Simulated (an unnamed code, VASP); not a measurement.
**Two plane-wave programs on SiC**

```
Si C
1.0
     3.07900    0.00000    0.00000
    -1.53950    2.66649    0.00000
     0.00000    0.00000   20.14600
Si C
8 8
Cartesian
  0.0000 1.7777 5.0386
  1.5395 0.8888 15.1116
  0.0000 1.7777 12.5913
  1.5395 0.8888 2.5183
  0.0000 0.0000 0.0020
  0.0000 0.0000 10.0750
  0.0000 1.7777 17.6313
  1.5395 0.8888 7.5583
  0.0000 1.7777 19.5197
  1.5395 0.8888 9.4467
  0.0000 0.0000 1.8911
  0.0000 0.0000 11.9641
  0.0000 1.7777 6.9327
  1.5395 0.8888 17.0057
  0.0000 1.7777 14.4793
  1.5395 0.8888 4.4063
```

Alike in both runs: functional PBE; k mesh 10 × 10 × 2; occupations fermi-dirac, width 0.02 eV; no spin polarisation.

The unnamed code relaxed the structure, and its values are those at the end. VASP's run is a single point on that final structure, the one shown.

|  | VASP | unnamed code |
| --- | --- | --- |
| version | VASP 6.6.1 | unnamed code |
| potentials or method | VASP PAW PBE potentials, release 64 (Si, C) | plane-wave PAW, scalar-relativistic |
| plane-wave cutoff (eV) | 520 | 420 |
| valence electrons in the cell | 64 | 64 |

```csv
,VASP,unnamed code,unnamed code less VASP
gap on the k mesh at the Fermi level (eV),1.77,1.77,+0.002
pressure (GPa),3.4,3.4,+0.05
rms of the force components (eV/Å),0.005,0.004,-0.0008
```

The functional is the same, so the differences come from potentials, cutoffs and numerics. The unnamed code's warnings: stress scf threshold loose.

Time and hardware:

|  | unnamed code | VASP |
| --- | --- | --- |
| wall time | 93 s | not given |
| run on | 1 thread | 1 core |
| processor | Arm Neoverse N1 | Intel Xeon 8259CL |
| launch command | `dft run input.yaml --threads 1 --pin off --max-ram 2560MiB --backend cpu --events-out ev --progress --plain --runs-dir out` | `mpirun -np 1 vasp_std > vasp.out` |

Each time is that of a single run on a host shared with other jobs, which can slow it. The unnamed code's time covers its whole relaxation, of 3 steps. The unnamed code was a development build. These times show the scale of the cost.
